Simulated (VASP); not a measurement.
# GeSO in VASP: notebook

Aim: see how the results for GeSO move with the level of theory and the settings. Levels: LDA, PBE, PBEsol. Tasks: single point.

Everything below comes from runs of VASP 6.6.1. Logs are shortened: lines on timing, memory, paths and dates and some standing lists are left out, and cuts for length are marked.

## (1) The cell of the first run

The cell holds a slab with vacuum, 3 atoms: a = 3.124 Å, b = 3.124 Å, c = 28.653 Å, α = 90.00°, β = 90.00°, γ = 120.00°.

## (2) Single point, LDA

Input file INCAR:

```
  ALGO = Normal
  DIPOL = 0.5 0.5 0.314
  EDIFF = 1E-6
  ENCUT = 520
  GGA = CA
  IDIPOL = 3
  ISIF = 2
  ISMEAR = -1
  LASPH = True
  LCHARG = False
  LDIPOL = True
  LREAL = False
  LWAVE = False
  NBANDS = 20
  NELM = 80
  PREC = Accurate
  SIGMA = 0.02
```

Input file KPOINTS:

```
k-points
0
Gamma
  12 12 1
```

Input file POSCAR:

```
GeSO
1.0
    3.1243736040      0.0000000000      0.0000000000
   -1.5621868020      2.7057869120      0.0000000000
    0.0000000000      0.0000000000     28.6526853976
Ge O S
1 1 1
Direct
    0.0000000000      0.0000000000      0.3201161410
    0.3333333333      0.6666666667      0.3517457037
    0.6666666667      0.3333333333      0.2704582074
```

Potentials or basis: VASP PAW LDA potentials, release 64 (Ge_d, O, S).

Started as:

```
cat potpaw_LDA.64/Ge_d/POTCAR potpaw_LDA.64/O/POTCAR potpaw_LDA.64/S/POTCAR > POTCAR
mpirun -np 1 vasp_std > vasp.out
```

OUTCAR:

```text
EDIFF = 1E-6
   ENCUT = 520
   GGA = CA
   ISIF = 2
   ISMEAR = -1
   LASPH = True
   LREAL = False
   NELM = 80
   PREC = Accurate

 ion  position               nearest neighbor table
   1  0.000  0.000  0.320-   2 2.02   2 2.02   2 2.02   3 2.30   3 2.30   3 2.30
   2  0.333  0.667  0.352-   1 2.02   1 2.02   1 2.02
   3  0.667  0.333  0.270-   1 2.30   1 2.30   1 2.30

  LATTYP: Found a hexagonal cell.
 ALAT       =     3.1243736040
 C/A-ratio  =     9.1706975635

  Lattice vectors:

 A1 = (   3.1243736040,   0.0000000000,   0.0000000000)
 A2 = (  -1.5621868020,   2.7057869120,   0.0000000000)
 A3 = (   0.0000000000,   0.0000000000,  28.6526853976)

Analysis of symmetry for initial positions (statically):
=====================================================================
 Subroutine PRICEL returns:
 Original cell was already a primitive cell.

 Routine SETGRP: Setting up the symmetry group for a
 hexagonal supercell.

 Subroutine GETGRP returns: Found  6 space group operations
 (whereof  6 operations were pure point group operations)
 out of a pool of 24 trial point group operations.

The static configuration has the point symmetry C_3v.

Analysis of symmetry for dynamics (positions and initial velocities):
=====================================================================
 Subroutine PRICEL returns:
 Original cell was already a primitive cell.

 Routine SETGRP: Setting up the symmetry group for a
 hexagonal supercell.

 Subroutine GETGRP returns: Found  6 space group operations
 (whereof  6 operations were pure point group operations)
 out of a pool of 24 trial point group operations.

The dynamic configuration has the point symmetry C_3v.

 Subroutine INISYM returns: Found  6 space group operations
 (whereof  6 operations are pure point group operations),
 and found     1 'primitive' translations

----------------------------------------------------------------------------------------

                                     Primitive cell

  volume of cell :     242.2266

  direct lattice vectors                    reciprocal lattice vectors
     3.124373604  0.000000000  0.000000000     0.320064156  0.184789127  0.000000000
    -1.562186802  2.705786912  0.000000000     0.000000000  0.369578253  0.000000000
     0.000000000  0.000000000 28.652685398     0.000000000  0.000000000  0.034900743

  length of vectors
     3.124373604  3.124373604 28.652685398     0.369578253  0.369578253  0.034900743

  position of ions in fractional coordinates (direct lattice)
     0.000000000  0.000000000  0.320116141
     0.333333333  0.666666667  0.351745704
     0.666666667  0.333333333  0.270458207

  ion indices of the primitive-cell ions
   primitive index   ion index
                 1           1
                 2           2
                 3           3

----------------------------------------------------------------------------------------

 KPOINTS: k-points

Automatic generation of k-mesh.
 Grid dimensions read from file:
 generate k-points for:   12   12    1

 Generating k-lattice:

  Cartesian coordinates                     Fractional coordinates (reciprocal lattice)
     0.026672013  0.015399094  0.000000000     0.083333333  0.000000000  0.000000000
     0.000000000  0.030798188  0.000000000     0.000000000  0.083333333  0.000000000
     0.000000000  0.000000000  0.034900743     0.000000000  0.000000000  1.000000000

  Length of vectors
     0.030798188  0.030798188  0.034900743

  Shift w.r.t. Gamma in fractional coordinates (k-lattice)
     0.000000000  0.000000000  0.000000000

 Subroutine IBZKPT returns following result:
 ===========================================

 Found     19 irreducible k-points:

 Following reciprocal coordinates:
            Coordinates               Weight
  0.000000  0.000000  0.000000      1.000000
  0.083333  0.000000  0.000000      6.000000
  0.166667 -0.000000  0.000000      6.000000
  0.250000  0.000000  0.000000      6.000000
  0.333333 -0.000000  0.000000      6.000000
  0.416667  0.000000  0.000000      6.000000
[... 11 lines left out ...]
  0.333333  0.250000  0.000000     12.000000
  0.333333  0.333333  0.000000      2.000000
   k-points           NKPTS =     19   k-points in BZ     NKDIM =     19   number of bands    NBANDS=     20
   number of dos      NEDOS =    301   number of ions     NIONS =      3
   total plane-waves  NPLWV = 124416
   dimension x,y,z NGX =    24 NGY =   24 NGZ =  216
   dimension x,y,z NGXF=    48 NGYF=   48 NGZF=  432
   ions per type =               1   1   1
   NGX,Y,Z   is equivalent  to a cutoff of  12.77, 12.77, 12.53 a.u.
   NGXF,Y,Z  is equivalent  to a cutoff of  25.54, 25.54, 25.07 a.u.
 SYSTEM =  unknown system
   PREC   = accura    normal or accurate (medium, high low for compatibility)
   ISTART =      0    job   : 0-new  1-cont  2-samecut
   ICHARG =      2    charge: 1-file 2-atom 10-const
   ISPIN  =      1    spin polarized calculation?
   LNONCOLLINEAR =      F non collinear calculations
   LSORBIT =      F    spin-orbit coupling
   LASPH  =      T    aspherical Exc in radial PAW
   ENCUT  =  520.0 eV  38.22 Ry    6.18 a.u.   5.81  5.81 53.28*2*pi/ulx,y,z
   NELM   =     80;   NELMIN=  2; NELMDL= -5     # of ELM steps
   EDIFF  = 0.1E-05   stopping-criterion for ELM
   LREAL  =      F    real-space projection
   EDIFFG = 0.1E-04   stopping-criterion for IOM
   NSW    =      0    number of steps for IOM
   IBRION =     -1    ionic relax: 0-MD 1-quasi-New 2-CG
   NFREE  =      0    steps in history (QN), initial steepest desc. (CG)
   ISIF   =      2    stress and relaxation
   ISYM   =      2    0-nonsym 1-usesym 2-fastsym
   POTIM  = 0.5000    time-step for ionic-motion
   TEBEG  =    0.0;   TEEND  =   0.0 temperature during run
   PSTRESS=    0.0 pullay stress
   NELECT =      26.0000    total number of electrons
   NUPDOWN=      -1.0000    fix difference up-down
   EMIN   =  10.00;   EMAX   =-10.00  energy-range for DOS
   EFERMI =   0.00;   METHOD = LEGACY
   ISMEAR =    -1;   SIGMA  =   0.02  broadening in eV -4-tet -1-fermi 0-gaus
   EFERMI_NEDOS =   21; number of points for ismear=-14 and -15
   IALGO  =     38    algorithm
   IMIX   =      4    mixing-type and parameters
     AMIX     =   0.40;   BMIX     =  1.00
     AMIX_MAG =   1.60;   BMIX_MAG =  1.00
  volume/ion in A,a.u.               =      80.74       544.88
  Fermi-wavevector in a.u.,A,eV,Ry     =   0.778022  1.470249  8.235859  0.605319
  Thomas-Fermi vector in A             =   1.880831
   LORBIT       =      0    0 simple, 1 ext, 2 COOP (PROOUT), +10 PAW based schemes
   GGA     = CA    functional components
   LHFCALC =     F    Hartree Fock is set to
   AEXX    =    0.0000 exact exchange contribution
   IVDW    =     0    specifies the selected vdW correction
   LEPSILON=     F    determine dielectric tensor
   LRPA    =     F    only Hartree local field effects (RPA)
 non-spin polarized calculation
  energy-cutoff  :      520.00
  volume of cell :      242.23
 maximum number of plane-waves:      6556
 NGX is ok and might be reduce to    24
   NGX = 11   NGY = 11   NGZ =107

 number of electron      25.9999987 magnetization

 dipolmoment           0.000000      0.000000      0.038833 electrons x Angstroem

 Free energy of the ion-electron system (eV)
  ---------------------------------------------------
  ext. energy  EPLUGINS =         0.00000000
  ---------------------------------------------------
  free energy    TOTEN  =       -17.44986555 eV

  energy without entropy =      -17.44986544  energy(sigma->0) =      -17.44986550

 E-fermi :  -3.7885     XC(G=0):  -2.3250

 val. band max:       -4.0240673552   @ k =   0.0000   0.0000   0.0000
 cond. band min:      -3.5670044771   @ k =   0.0000   0.0000   0.0000
 fundamental gap:      0.4570628781
 Fermi energy:        -3.7885129172

 k-point     1 :       0.0000    0.0000    0.0000
  band No.  band energies     occupation
      1     -29.4964      2.00000
      2     -29.4964      2.00000
      3     -29.4935      2.00000
      4     -29.4355      2.00000
      5     -29.4355      2.00000
      6     -23.8890      2.00000
[... 12 lines left out ...]
     19       2.0778      0.00000
     20       2.1770      0.00000

 k-point     2 :       0.0833    0.0000    0.0000
  band No.  band energies     occupation
      1     -29.5075      2.00000
      2     -29.4926      2.00000
      3     -29.4851      2.00000
      4     -29.4381      2.00000
      5     -29.4351      2.00000
      6     -23.8141      2.00000
[... 12 lines left out ...]
     19       2.3162      0.00000
     20       2.5292      0.00000

 k-point     3 :       0.1667   -0.0000    0.0000
  band No.  band energies     occupation
      1     -29.5286      2.00000
      2     -29.4834      2.00000
      3     -29.4729      2.00000
      4     -29.4438      2.00000
      5     -29.4326      2.00000
      6     -23.5996      2.00000
[... 12 lines left out ...]
     19       2.8601      0.00000
     20       3.0479      0.00000

 k-point     4 :       0.2500    0.0000    0.0000
  band No.  band energies     occupation
      1     -29.5566      2.00000
      2     -29.4749      2.00000
      3     -29.4643      2.00000
      4     -29.4444      2.00000
      5     -29.4252      2.00000
      6     -23.2788      2.00000
[... 314 lines left out ...]
 k-point    18 :       0.3333    0.2500    0.0000
  band No.  band energies     occupation
      1     -29.5795      2.00000
      2     -29.5022      2.00000
      3     -29.4498      2.00000
      4     -29.4302      2.00000
      5     -29.4167      2.00000
      6     -22.3589      2.00000
[... 12 lines left out ...]
     19       6.2414      0.00000
     20       6.5894      0.00000

 k-point    19 :       0.3333    0.3333    0.0000
  band No.  band energies     occupation
      1     -29.5730      2.00000
      2     -29.5101      2.00000
      3     -29.4391      2.00000
      4     -29.4292      2.00000
      5     -29.4279      2.00000
      6     -22.3008      2.00000
[... 12 lines left out ...]
     19       6.7695      0.00000
     20       7.0035      0.00000

------------------------ aborting loop because EDIFF is reached ----------------------------------------

 vacuum level on the upper side and lower side of the slab       (xc-potential included)         0.400        -0.416

  FORCE on cell =-STRESS in cart. coord.  units (eV):
  Direction    XX          YY          ZZ          XY          YZ          ZX
  --------------------------------------------------------------------------------------
  -------------------------------------------------------------------------------------
  Total        0.1328596      0.1328596      0.0124871     -0.0000000     -0.0000000      0.0000000
  in kB        0.8787828      0.8787828      0.0825944     -0.0000000     -0.0000000      0.0000000
  external PRESSURE =       0.6133866 kB  Pullay stress =       0.0000000 kB

 VOLUME and BASIS-vectors are now :
 -----------------------------------------------------------------------------
  energy-cutoff  :      520.00
  volume of cell :      242.23
      direct lattice vectors                 reciprocal lattice vectors
     3.124373604  0.000000000  0.000000000     0.320064156  0.184789127  0.000000000
    -1.562186802  2.705786912  0.000000000     0.000000000  0.369578253  0.000000000
     0.000000000  0.000000000 28.652685398     0.000000000  0.000000000  0.034900743

 POSITION                                       TOTAL-FORCE (eV/Angst)
 -----------------------------------------------------------------------------------
      0.00000      0.00000      9.17219         0.000000     -0.000000     -0.058182
     -0.00000      1.80386     10.07846        -0.000000      0.000000      0.056635
      1.56219      0.90193      7.74935         0.000000     -0.000000      0.001546
 -----------------------------------------------------------------------------------
    total drift:                                0.000000     -0.000000     -0.000037

  FREE ENERGIE OF THE ION-ELECTRON SYSTEM (eV)
  ---------------------------------------------------
  free  energy   TOTEN  =       -17.4498655517 eV

  energy  without entropy=      -17.4498654445  energy(sigma->0) =      -17.44986550

 vacuum level on the upper side and lower side of the slab         2.473         1.641
```

Run time: 3.2 min. Hardware: 1 thread of Intel Xeon Platinum 8259CL at 2.50GHz (Skylake/Cascade Lake), shared host; peak memory 0.31 GiB.

What came out:

| Quantity | Value |
| --- | --- |
| Free energy | -17.4499 eV |
| Largest force | 0.058 eV/Å |
| Band gap on the k mesh | 0.46 eV |

Forces in eV/Å, atoms in the order of the input:
```
Ge   0.000  0.000 -0.058
O    0.000  0.000  0.057
S    0.000  0.000  0.002
```

Caveat: semilocal functionals underestimate gaps, and a narrow one can read as zero.

## (3) Single point, PBE

This run uses another cell than the first one.

Input file INCAR:

```
SYSTEM = GeSO
ALGO = Normal
DIPOL = 0.5 0.5 0.314
EDIFF = 1E-6
ENCUT = 520
GGA = PE
IDIPOL = 3
ISIF = 2
ISMEAR = -1
LASPH = .TRUE.
LCHARG = .FALSE.
LDIPOL = .TRUE.
LREAL = .FALSE.
LWAVE = .FALSE.
NBANDS = 20
NELM = 60
PREC = Accurate
SIGMA = 0.02
```

Input file KPOINTS:

```
k-points
0
G
  12 12 1
  0 0 0
```

Input file POSCAR:

```
GeSO
1.0
    3.1581354640      0.0000000000      0.0000000000
   -1.5790677320      2.7350255404      0.0000000000
    0.0000000000      0.0000000000     28.6526853976
Ge O S
1 1 1
Direct
    0.0000000000      0.0000000000      0.3200238476
    0.3333333333      0.6666666667      0.3516694159
    0.6666666667      0.3333333333      0.2706267887
```

Potentials or basis: VASP PAW PBE potentials, release 64 (Ge_d, O, S).

Started as:

```
cat potpaw_PBE.64/Ge_d/POTCAR potpaw_PBE.64/O/POTCAR potpaw_PBE.64/S/POTCAR > POTCAR
mpirun -np 1 vasp_std > vasp.out
```

Wall time 2.8 min (1 thread of Intel Xeon Platinum 8259CL at 2.50GHz (Skylake/Cascade Lake), shared host); peak memory 0.39 GiB.

Results (log left out):

* Free energy: -15.3363 eV
* Largest force: 0.457 eV/Å
* Band gap on the k mesh: 0.66 eV

Forces on the atoms (eV/Å):
```
Ge   0.000  0.000 -0.014
O    0.000  0.000  0.457
S    0.000  0.000 -0.443
```

Levels at points of the mesh, in eV from the valence-band top:
| k point | band 10 | band 11 | band 12 | band 13 | band 14 | band 15 | band 16 | band 17 |
| --- | --- | --- | --- | --- | --- | --- | --- | --- |
| (0.00, 0.00, 0.00) | -3.41 | -2.16 | 0.00 | 0.00 | 0.66 | 5.11 | 5.39 | 5.87 |
| (0.50, 0.00, 0.00) | -4.71 | -3.30 | -1.80 | -1.11 | 0.98 | 5.07 | 6.58 | 7.37 |

Caveat: semilocal functionals underestimate gaps, and a narrow one can read as zero.

[end of part 1 of 2]
